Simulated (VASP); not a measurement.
**InSe: single point with PBEsol+D4**

System: InSe, a sheet with vacuum.

```
Se In
1.0
     4.05000    0.00000    0.00000
    -2.02500    3.50740    0.00000
     0.00000    0.00000   19.36000
Se In
2 2
Direct
  0.66667 0.33333 0.36157
  0.66667 0.33333 0.63843
  0.33333 0.66667 0.42769
  0.33333 0.66667 0.57231
```

```
Program                : VASP 6.6.1
Task                   : single point
Functional             : PBEsol
Dispersion             : D4
Potentials or basis    : VASP PAW PBE potentials, release 64 (Se, In_d)
Cutoff                 : 400 eV
k mesh                 : 12 × 12 × 1
Occupations            : gaussian, width 0.03 eV
Spin                   : no spin polarisation
Dipole correction      : yes
Further INCAR settings : ALGO = Normal; EDIFF = 1e-06; NBANDS = 27; NELMDL = -8
```

```
Largest force              : 0.197 eV/Å
Band gap on the k mesh     : 1.45 eV (least direct gap 1.53 eV)
Dispersion energy per atom : -0.131 eV
```

Forces on the atoms (eV/Å):
```
Se   0.000  0.000  0.197
Se   0.000  0.000 -0.197
In   0.000  0.000 -0.014
In   0.000  0.000  0.014
```

Levels at points of the mesh, in eV from the valence-band top:
```tsv
k point	band 16	band 17	band 18	band 19	band 20	band 21	band 22	band 23
(0.00, 0.00, 0.00)	-0.54	-0.47	-0.47	-0.07	1.45	2.62	4.93	4.93
(0.50, 0.00, 0.00)	-1.58	-1.56	-1.40	-0.95	2.21	2.22	4.12	4.42
```

Wall time 4.6 min on 1 thread of Intel Xeon 8481C, on a shared host, peak memory 0.34 GiB.

Caveat: the PAW data sets were made with another functional, which shifts forces and pressure a little; spin-orbit coupling is left out, which moves the levels of the heavy elements.
